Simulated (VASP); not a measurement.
# PbO in VASP: a series of runs

Runs on PbO. Level: PBE. Tasks: relaxation of shape and atoms at fixed volume, single point.

Everything below comes from runs of VASP 6.6.1. Logs are shortened: lines on timing, memory, paths and dates and some standing lists are left out, and cuts for length are marked.

## 1. The cell of the first run

Symmetry: P6_3/mmc, No. 194, hexagonal system. The conventional cell has a = 3.669 Å, b = 3.669 Å, c = 6.423 Å, α = 90.00°, β = 90.00°, γ = 120.00°. Pb (site symmetry -6m2) has 6 O at 2.66 Å within 3.5 Å. O (site symmetry -3m) has 6 Pb at 2.66 Å and 2 O at 3.21 Å within 3.5 Å.

## 2. Relaxation of shape and atoms at fixed volume, PBE (18.72 Å³/atom)

INCAR

```
PREC = Accurate
ENCUT = 600
EDIFF = 1E-6
ISMEAR = 0
SIGMA = 0.05
LREAL = F
LASPH = T
NELM = 60
ALGO = Normal
ISIF = 4
LWAVE = F
LCHARG = F
GGA = PE
IBRION = 2
NSW = 60
EDIFFG = -0.01
```

KPOINTS

```
regular mesh
0
Gamma
  10 10 6
```

POSCAR

```
PbO
1.0
    3.6691165164      0.0000000000      0.0000000000
   -1.8345582582      3.1775481126      0.0000000000
    0.0000000000      0.0000000000      6.4234003890
Pb O
2 2
Direct
    0.3333333333      0.6666666667      0.2500000000
    0.6666666667      0.3333333333      0.7500000000
    0.0000000000      0.0000000000      0.0000000000
    0.0000000000      0.0000000000      0.5000000000
```

Potentials or basis: VASP PAW PBE potentials, release 64 (Pb_d, O).

Command:

```bash
> cat potpaw_PBE.64/Pb_d/POTCAR potpaw_PBE.64/O/POTCAR > POTCAR
> mpirun -np 1 vasp_std > vasp.out
```

OUTCAR:

```text
PREC = Accurate
   ENCUT = 600
   EDIFF = 1E-6
   ISMEAR = 0
   LREAL = F
   LASPH = T
   NELM = 60
   ISIF = 4
   GGA = PE
   IBRION = 2
   NSW = 60
   EDIFFG = -0.01

 ion  position               nearest neighbor table
   1  0.333  0.667  0.250-   3 2.66   4 2.66   3 2.66   4 2.66   3 2.66   4 2.66   2 3.85   2 3.85
                             2 3.85   2 3.85   2 3.85   2 3.85
   2  0.667  0.333  0.750-   3 2.66   4 2.66   3 2.66   4 2.66   3 2.66   4 2.66   1 3.85   1 3.85
                             1 3.85   1 3.85   1 3.85   1 3.85
   3  0.000  0.000  0.000-   1 2.66   2 2.66   1 2.66   2 2.66   2 2.66   1 2.66
   4  0.000  0.000  0.500-   1 2.66   2 2.66   1 2.66   2 2.66   2 2.66   1 2.66

  LATTYP: Found a hexagonal cell.
 ALAT       =     3.6691165164
 C/A-ratio  =     1.7506667778

  Lattice vectors:

 A1 = (   3.6691165164,   0.0000000000,   0.0000000000)
 A2 = (  -1.8345582582,   3.1775481126,   0.0000000000)
 A3 = (   0.0000000000,   0.0000000000,   6.4234003890)

Analysis of symmetry for initial positions (statically):
=====================================================================
 Subroutine PRICEL returns:
 Original cell was already a primitive cell.

 Routine SETGRP: Setting up the symmetry group for a
 hexagonal supercell.

 Subroutine GETGRP returns: Found 24 space group operations
 (whereof 12 operations were pure point group operations)
 out of a pool of 24 trial point group operations.

The static configuration has the point symmetry D_3d.
 The point group associated with its full space group is D_6h.

Analysis of symmetry for dynamics (positions and initial velocities):
=====================================================================
 Subroutine PRICEL returns:
 Original cell was already a primitive cell.

 Routine SETGRP: Setting up the symmetry group for a
 hexagonal supercell.

 Subroutine GETGRP returns: Found 24 space group operations
 (whereof 12 operations were pure point group operations)
 out of a pool of 24 trial point group operations.

The dynamic configuration has the point symmetry D_3d.
 The point group associated with its full space group is D_6h.

 Subroutine INISYM returns: Found 24 space group operations
 (whereof 12 operations are pure point group operations),
 and found     1 'primitive' translations

----------------------------------------------------------------------------------------

                                     Primitive cell

  volume of cell :      74.8891

  direct lattice vectors                    reciprocal lattice vectors
     3.669116516  0.000000000  0.000000000     0.272545174  0.157354030  0.000000000
    -1.834558258  3.177548113  0.000000000     0.000000000  0.314708059  0.000000000
     0.000000000  0.000000000  6.423400389     0.000000000  0.000000000  0.155680783

  length of vectors
     3.669116516  3.669116516  6.423400389     0.314708059  0.314708059  0.155680783

  position of ions in fractional coordinates (direct lattice)
     0.333333333  0.666666667  0.250000000
     0.666666667  0.333333333  0.750000000
     0.000000000  0.000000000  0.000000000
     0.000000000  0.000000000  0.500000000

  ion indices of the primitive-cell ions
   primitive index   ion index
                 1           1
                 2           2
                 3           3
                 4           4

----------------------------------------------------------------------------------------

 KPOINTS: regular mesh

Automatic generation of k-mesh.
 Grid dimensions read from file:
 generate k-points for:   10   10    6

 Generating k-lattice:

  Cartesian coordinates                     Fractional coordinates (reciprocal lattice)
     0.027254517  0.015735403  0.000000000     0.100000000  0.000000000  0.000000000
     0.000000000  0.031470806  0.000000000     0.000000000  0.100000000  0.000000000
     0.000000000  0.000000000  0.025946797     0.000000000  0.000000000  0.166666667

  Length of vectors
     0.031470806  0.031470806  0.025946797

  Shift w.r.t. Gamma in fractional coordinates (k-lattice)
     0.000000000  0.000000000  0.000000000

 Subroutine IBZKPT returns following result:
 ===========================================

 Found     56 irreducible k-points:

 Following reciprocal coordinates:
            Coordinates               Weight
  0.000000  0.000000  0.000000      1.000000
  0.100000 -0.000000  0.000000      6.000000
  0.200000 -0.000000  0.000000      6.000000
  0.300000 -0.000000  0.000000      6.000000
  0.400000  0.000000  0.000000      6.000000
  0.500000  0.000000  0.000000      3.000000
[... 16 lines left out ...]
  0.300000  0.100000  0.166667     24.000000
  0.400000  0.100000  0.166667     24.000000
 [... further k-points ...]
   k-points           NKPTS =     56   k-points in BZ     NKDIM =     56   number of bands    NBANDS=     24
   number of dos      NEDOS =    301   number of ions     NIONS =      4
   total plane-waves  NPLWV =  48600
   dimension x,y,z NGX =    30 NGY =   30 NGZ =   54
   dimension x,y,z NGXF=    60 NGYF=   60 NGZF=  108
   ions per type =               2   2
   NGX,Y,Z   is equivalent  to a cutoff of  13.59, 13.59, 13.98 a.u.
   NGXF,Y,Z  is equivalent  to a cutoff of  27.19, 27.19, 27.95 a.u.
 SYSTEM =  unknown system
   PREC   = accura    normal or accurate (medium, high low for compatibility)
   ISTART =      0    job   : 0-new  1-cont  2-samecut
   ICHARG =      2    charge: 1-file 2-atom 10-const
   ISPIN  =      1    spin polarized calculation?
   LNONCOLLINEAR =      F non collinear calculations
   LSORBIT =      F    spin-orbit coupling
   LASPH  =      T    aspherical Exc in radial PAW
   ENCUT  =  600.0 eV  44.10 Ry    6.64 a.u.   7.33  7.33 12.83*2*pi/ulx,y,z
   NELM   =     60;   NELMIN=  2; NELMDL= -5     # of ELM steps
   EDIFF  = 0.1E-05   stopping-criterion for ELM
   LREAL  =      F    real-space projection
   EDIFFG = -.1E-01   stopping-criterion for IOM
   NSW    =     60    number of steps for IOM
   IBRION =      2    ionic relax: 0-MD 1-quasi-New 2-CG
   NFREE  =      1    steps in history (QN), initial steepest desc. (CG)
   ISIF   =      4    stress and relaxation
   ISYM   =      2    0-nonsym 1-usesym 2-fastsym
   POTIM  = 0.5000    time-step for ionic-motion
   TEBEG  =    0.0;   TEEND  =   0.0 temperature during run
   PSTRESS=    0.0 pullay stress
   NELECT =      40.0000    total number of electrons
   NUPDOWN=      -1.0000    fix difference up-down
   EMIN   =  10.00;   EMAX   =-10.00  energy-range for DOS
   EFERMI =   0.00;   METHOD = LEGACY
   ISMEAR =     0;   SIGMA  =   0.05  broadening in eV -4-tet -1-fermi 0-gaus
   EFERMI_NEDOS =   21; number of points for ismear=-14 and -15
   IALGO  =     38    algorithm
   IMIX   =      4    mixing-type and parameters
     AMIX     =   0.40;   BMIX     =  1.00
     AMIX_MAG =   1.60;   BMIX_MAG =  1.00
  volume/ion in A,a.u.               =      18.72       126.34
  Fermi-wavevector in a.u.,A,eV,Ry     =   1.328277  2.510079 24.005024  1.764320
  Thomas-Fermi vector in A             =   2.457526
   LORBIT       =      0    0 simple, 1 ext, 2 COOP (PROOUT), +10 PAW based schemes
   GGA     = PE    functional components
   LHFCALC =     F    Hartree Fock is set to
   AEXX    =    0.0000 exact exchange contribution
   IVDW    =     0    specifies the selected vdW correction
   LEPSILON=     F    determine dielectric tensor
   LRPA    =     F    only Hartree local field effects (RPA)
 conjugate gradient relaxation of ions
 non-spin polarized calculation
 Gauss-broadening in eV      SIGMA  =   0.05
  energy-cutoff  :      600.00
  volume of cell :       74.89
 maximum number of plane-waves:      2527
 NGX is ok and might be reduce to    30

--------------------------------------- Ionic step        1  -------------------------------------------

 number of electron      40.0000000 magnetization

 Free energy of the ion-electron system (eV)
  ---------------------------------------------------
  ext. energy  EPLUGINS =         0.00000000
  ---------------------------------------------------
  free energy    TOTEN  =       -20.55778111 eV

  energy without entropy =      -20.55778065  energy(sigma->0) =      -20.55778088

------------------------ aborting loop because EDIFF is reached ----------------------------------------

  FORCE on cell =-STRESS in cart. coord.  units (eV):
  Direction    XX          YY          ZZ          XY          YZ          ZX
  --------------------------------------------------------------------------------------
  -------------------------------------------------------------------------------------
  Total       -1.4078695     -1.4078695     -1.5430363     -0.0000000      0.0000000     -0.0000000
  in kB      -30.1199569    -30.1199569    -33.0117165     -0.0000000      0.0000000     -0.0000000
  external PRESSURE =     -31.0838768 kB  Pullay stress =       0.0000000 kB

 VOLUME and BASIS-vectors are now :
 -----------------------------------------------------------------------------
  energy-cutoff  :      600.00
  volume of cell :       74.89
      direct lattice vectors                 reciprocal lattice vectors
     3.669116516  0.000000000  0.000000000     0.272545174  0.157354030  0.000000000
    -1.834558258  3.177548113  0.000000000     0.000000000  0.314708059  0.000000000
     0.000000000  0.000000000  6.423400389     0.000000000  0.000000000  0.155680783

 POSITION                                       TOTAL-FORCE (eV/Angst)
 -----------------------------------------------------------------------------------
     -0.00000      2.11837      1.60585         0.000000      0.000000      0.000000
      1.83456      1.05918      4.81755         0.000000     -0.000000      0.000000
      0.00000      0.00000      0.00000        -0.000000      0.000000      0.000000
      0.00000      0.00000      3.21170        -0.000000      0.000000      0.000000
 -----------------------------------------------------------------------------------
    total drift:                               -0.000000      0.000000      0.000000

  FREE ENERGIE OF THE ION-ELECTRON SYSTEM (eV)
  ---------------------------------------------------
  free  energy   TOTEN  =       -20.5577811052 eV

  energy  without entropy=      -20.5577806483  energy(sigma->0) =      -20.55778088

--------------------------------------- Ionic step        2  -------------------------------------------

 number of electron      40.0000000 magnetization

 Free energy of the ion-electron system (eV)
  ---------------------------------------------------
  ext. energy  EPLUGINS =         0.00000000
  ---------------------------------------------------
  free energy    TOTEN  =       -20.55788745 eV

  energy without entropy =      -20.55788705  energy(sigma->0) =      -20.55788725

 E-fermi :   6.0519     XC(G=0): -10.3894

 val. band max:        5.9338073244   @ k =   0.0000   0.0000   0.0000
 cond. band min:       6.1800191219   @ k =   0.5000   0.0000   0.0000
 fundamental gap:      0.2462117976
 Fermi energy:         6.0519369080

 k-point     1 :       0.0000    0.0000    0.0000
  band No.  band energies     occupation
      1     -11.3455      2.00000
      2     -10.7380      2.00000
      3     -10.5238      2.00000
      4     -10.5238      2.00000
      5     -10.5021      2.00000
      6     -10.5021      2.00000
[... 16 lines left out ...]
     23      11.3538      0.00000
     24      13.6579      0.00000

 k-point     2 :       0.1000   -0.0000    0.0000
  band No.  band energies     occupation
      1     -11.3309      2.00000
      2     -10.8720      2.00000
      3     -10.5130      2.00000
      4     -10.5077      2.00000
      5     -10.5053      2.00000
      6     -10.4872      2.00000
[... 16 lines left out ...]
     23      11.4026      0.00000
     24      12.5776      0.00000
[... 565 lines left out ...]
     23       9.8908      0.00000
     24      11.1852      0.00000

 k-point    24 :       0.4000    0.1000    0.1667
  band No.  band energies     occupation
      1     -11.3598      2.00000
      2     -11.2848      2.00000
      3     -10.5377      2.00000
      4     -10.4903      2.00000
      5     -10.4494      2.00000
      6     -10.3952      2.00000
[... 16 lines left out ...]
     23      10.1410      0.00000
     24      11.2356      0.00000

 [... further k-points ...]
[... 5 lines left out ...]
  --------------------------------------------------------------------------------------
  -------------------------------------------------------------------------------------
  Total       -1.4255825     -1.4255825     -1.4849233      0.0000000     -0.0000000      0.0000000
  in kB      -30.4989083    -30.4989083    -31.7684463      0.0000000     -0.0000000      0.0000000
  external PRESSURE =     -30.9220877 kB  Pullay stress =       0.0000000 kB

 VOLUME and BASIS-vectors are now :
 -----------------------------------------------------------------------------
  energy-cutoff  :      600.00
  volume of cell :       74.89
      direct lattice vectors                 reciprocal lattice vectors
     3.671111401  0.000000000 -0.000000000     0.272397073  0.157268523  0.000000000
    -1.835555701  3.179275734  0.000000000     0.000000000  0.314537047  0.000000000
    -0.000000000  0.000000000  6.416421324     0.000000000  0.000000000  0.155850115

 POSITION                                       TOTAL-FORCE (eV/Angst)
 -----------------------------------------------------------------------------------
     -0.00000      2.11952      1.60411        -0.000000      0.000000      0.000000
      1.83556      1.05976      4.81232         0.000000      0.000000     -0.000000
      3.67111      0.00000     -0.00000        -0.000000      0.000000     -0.000000
      3.67111      0.00000      3.20821        -0.000000      0.000000     -0.000000
 -----------------------------------------------------------------------------------
    total drift:                               -0.000000      0.000000      0.000000

  FREE ENERGIE OF THE ION-ELECTRON SYSTEM (eV)
  ---------------------------------------------------
  free  energy   TOTEN  =       -20.5578874519 eV

  energy  without entropy=      -20.5578870547  energy(sigma->0) =      -20.55788725

 reached required accuracy - stopping structural energy minimisation
```

It took 3.8 min on 1 thread of Intel Xeon Platinum 8488C (Sapphire Rapids), shared host; peak memory 0.28 GiB.

Results:

```
Free energy               : -20.5579 eV
Energy gained by relaxing : 0.0 meV/atom
Ionic steps               : 2
Pressure after relaxing   : -3.1 GPa
Band gap on the k mesh    : 0.25 eV (least direct gap 0.32 eV)
```

Stress tensor (GPa, compression positive):
```
-3.05  0.00  0.00
 0.00 -3.05  0.00
 0.00  0.00 -3.18
```

Step by step:
```tsv
step	energy change (eV)	largest force (eV/Å)	pressure (GPa)	volume (Å³)
1	0.0000	0.0000	-3.11	74.89
2	-0.0001	0.0000	-3.09	74.89
```

Final structure:
```
CELL_PARAMETERS angstrom
3.67111 0.00000 0.00000
-1.83556 3.17928 0.00000
0.00000 0.00000 6.41642
ATOMIC_POSITIONS crystal
Pb 0.33333 0.66667 0.25000
Pb 0.66667 0.33333 0.75000
O 0.00000 0.00000 0.00000
O 0.00000 0.00000 0.50000
```

Caveat: spin-orbit coupling is left out, which moves the levels of the heavy elements.

## 3. Relaxation of shape and atoms at fixed volume, PBE (19.26 Å³/atom)

This run uses another cell than the first one, of 19.26 Å³/atom.

INCAR

```
ALGO = Normal
EDIFF = 1E-7
EDIFFG = -0.01
ENCUT = 600
GGA = PE
IBRION = 2
ISIF = 4
ISMEAR = 0
LASPH = T
LCHARG = F
LREAL = F
LWAVE = F
NELM = 100
NSW = 60
PREC = Accurate
SIGMA = 0.05
```

KPOINTS

```
k-points
0
Gamma
  10 10 6
```

POSCAR

```
PbO
1.0
    3.7073148646      0.0000000000      0.0000000000
   -1.8536574323      3.2106288525      0.0000000000
    0.0000000000      0.0000000000      6.4732069824
Pb O
2 2
Direct
    0.3333333333      0.6666666667      0.2500000000
    0.6666666667      0.3333333333      0.7500000000
    0.0000000000      0.0000000000      0.0000000000
    0.0000000000      0.0000000000      0.5000000000
```

Potentials or basis: VASP PAW PBE potentials, release 64 (Pb_d, O).

Command:

```bash
> cat potpaw_PBE.64/Pb_d/POTCAR potpaw_PBE.64/O/POTCAR > POTCAR
> mpirun -np 1 vasp_std > vasp.out
```

Wall time 5 min (1 thread of Intel Xeon Platinum 8488C (Sapphire Rapids), shared host); peak memory 0.29 GiB.

The run converged. Its results:

| Quantity | Value |
| --- | --- |
| Free energy | -20.5057 eV |
| Energy gained by relaxing | 0.1 meV/atom |
| Ionic steps | 3 |
| Pressure after relaxing | -4.9 GPa |
| Band gap on the k mesh | 0.22 eV (least direct gap 0.33 eV) |

Step by step:
```tsv
step	energy change (eV)	largest force (eV/Å)	pressure (GPa)	volume (Å³)
1	0.0000	0.0000	-4.98	77.05
2	-0.0002	0.0000	-4.96	77.05
3	-0.0002	0.0000	-4.95	77.05
```

Final structure:
```
CELL_PARAMETERS angstrom
3.71184 0.00000 0.00000
-1.85592 3.21455 0.00000
0.00000 0.00000 6.45742
ATOMIC_POSITIONS crystal
Pb 0.33333 0.66667 0.25000
Pb 0.66667 0.33333 0.75000
O 0.00000 0.00000 0.00000
O 0.00000 0.00000 0.50000
```

Levels at points of the mesh, in eV from the valence-band top:
```
           k point  band 17  band 18  band 19  band 20  band 21  band 22  band 23  band 24
(0.00, 0.00, 0.00)    -1.79    -1.52    -1.52     0.00     0.43     5.30     5.30     7.55
(0.50, 0.00, 0.00)    -2.72    -1.62    -1.21    -0.10     0.22     3.40     3.77     4.75
(0.00, 0.00, 0.50)    -1.71    -1.71    -1.50    -1.50     3.69     3.69     6.33     6.33
(0.50, 0.00, 0.50)    -2.21    -2.21    -1.46    -1.46     1.86     1.86     5.36     5.36
```

Caveat: spin-orbit coupling is left out, which moves the levels of the heavy elements. A k mesh can miss the band edges.

## 4. Single point, PBE (atom 3 (O) moved 0.12 Å along y)

INCAR

```
SYSTEM = PbO
  PREC = Accurate
  ENCUT = 520
  EDIFF = 1E-6
  ISMEAR = 0
  SIGMA = 0.05
  LREAL = .False.
  LASPH = .True.
  NELM = 100
  ALGO = Normal
  ISIF = 2
  LWAVE = .False.
  LCHARG = .False.
  GGA = PE
  NBANDS = 28
```

KPOINTS

```
regular mesh
0
Gamma
  10 10 6
  0 0 0
```

POSCAR

```
PbO
1.0
    3.6181561545      0.0000000000      0.0000000000
   -1.8090780772      3.1334151446      0.0000000000
    0.0000000000      0.0000000000      6.3515547832
Pb O
2 2
Direct
    0.3333333333      0.6666666667      0.2500000000
    0.6666666667      0.3333333333      0.7500000000
    0.0191484362      0.0382968724      0.0000000000
    0.0000000000      0.0000000000      0.5000000000
```

Command:

```bash
> cat potpaw_PBE.64/Pb_d/POTCAR potpaw_PBE.64/O/POTCAR > POTCAR
> mpirun -np 1 vasp_std > vasp.out
```

It took 3.8 min on 1 thread of Intel Xeon Platinum 8488C (Sapphire Rapids), shared host; peak memory 0.4 GiB.

The run converged. Its results:

* Free energy: -20.5753 eV
* Pressure: 0.1 GPa
* Largest force: 0.102 eV/Å
* Band gap on the k mesh: 0.19 eV (least direct gap 0.22 eV)

Forces in eV/Å, atoms in the order of the input:
```
Pb   0.000  0.039  0.030
Pb   0.000  0.025 -0.027
O    0.000 -0.102 -0.003
O    0.000  0.038  0.000
```

Stress tensor (GPa, compression positive):
```
0.12 0.00 0.00
0.00 0.07 0.13
0.00 0.13 0.11
```

Levels at points of the mesh, in eV from the valence-band top:
```tsv
k point	band 18	band 19	band 20	band 21	band 22	band 23
(0.00, 0.00, 0.00)	-1.84	-1.84	0.00	0.38	5.59	5.59
(0.50, 0.00, 0.00)	-1.93	-1.54	-0.32	0.29	3.38	3.85
(0.00, 0.50, 0.00)	-1.92	-1.54	-0.33	0.30	3.35	3.90
(0.00, 0.00, 0.50)	-1.99	-1.77	-1.73	3.85	3.86	6.58
(0.50, 0.00, 0.50)	-2.56	-1.63	-1.58	1.74	1.80	5.45
(0.00, 0.50, 0.50)	-2.55	-1.65	-1.59	1.71	1.84	5.56
```

Caveat: the cell differs from its parent crystal (atom 3 (O) moved 0.12 Å along y); spin-orbit coupling is left out, which moves the levels of the heavy elements. A k mesh can miss the band edges.

## 5. Overview

```tsv
task	cell	cutoff (eV)	gap on the mesh (eV)	pressure (GPa)
relaxation of shape and atoms at fixed volume	relaxed from a = 3.669, b = 3.669, c = 6.423 Å, angles 90.0, 90.0, 120.0°, 4 atoms, atomic positions A	600	0.25	-3.1
relaxation of shape and atoms at fixed volume	relaxed from a = 3.707, b = 3.707, c = 6.473 Å, angles 90.0, 90.0, 120.0°, 4 atoms, atomic positions A	600	0.22	-4.9
single point	a = 3.618, b = 3.618, c = 6.352 Å, angles 90.0, 90.0, 120.0°, 4 atoms, atomic positions B	520	0.19	0.1
```

Alike in all rows: level PBE; potentials or basis VASP PAW PBE potentials, release 64 (Pb_d, O); no spin polarisation; k mesh 10 × 10 × 6; smearing gaussian 0.05 eV.

Caveats: spin-orbit coupling is left out, which moves the levels of the heavy elements.

Absolute energies hang on the potentials; compare differences alone.
